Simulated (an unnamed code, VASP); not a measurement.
ZnS in VASP and in the unnamed code

```xyz
4
Lattice="3.8110 0.0191 0.0191 -1.8890 3.2909 0.0070 0.0312 0.0312 6.2340" Properties=species:S:1:pos:R:3 pbc="T T T"
Zn    0.0110    2.2003    0.0110
Zn    1.9266    1.1253    3.1320
S     0.0230    2.2123    2.4111
S     1.9386    1.1373    5.5321
```

Change from the starting cell: equal xy, yz and zx shear strains of +1 %.

Alike in both runs: task single point; functional PBE; k mesh 8 × 8 × 5; occupations fermi-dirac, width 0.03 eV; no spin polarisation.

```csv
,VASP,unnamed code
version,VASP 6.6.1,unnamed code
potentials or method,"VASP PAW PBE potentials, release 64 (Zn, S), cutoff 520 eV","all-electron LAPW, scalar-relativistic"
```

|  | VASP | unnamed code | unnamed code less VASP |
| --- | --- | --- | --- |
| gap on the k mesh at the Fermi level (eV) | 2.24 | 2.23 | -0.002 |
| pressure (GPa) | 2.5 | 2.4 | -0.15 |
| traceless stress, the component that is largest in VASP (GPa) | -1.38 | -1.35 | +0.025 |
| rms of the force components (eV/Å) | 0.193 | 0.191 | -0.0021 |

Atom by atom the forces differ by 0.002 eV/Å (rms over components). The unnamed code ran all-electron here, and VASP with PAW potentials.

Time and hardware:

|  | VASP | unnamed code |
| --- | --- | --- |
| wall time | not given | 121 s |
| run on | 1 core | 1 thread |
| processor | Intel Xeon 8259CL | Intel Xeon 6975P-C (Granite Rapids) |
| launch command | `mpirun -np 1 vasp_std > vasp.out` | `dft run input.yaml --threads 1 --pin off --max-ram 4096MiB --backend cpu --events-out ev --progress --plain --runs-dir out` |

Each run was timed once on a host shared with other jobs, which can slow it. A run may also have computed things that aren't shown. The unnamed code was a development build.
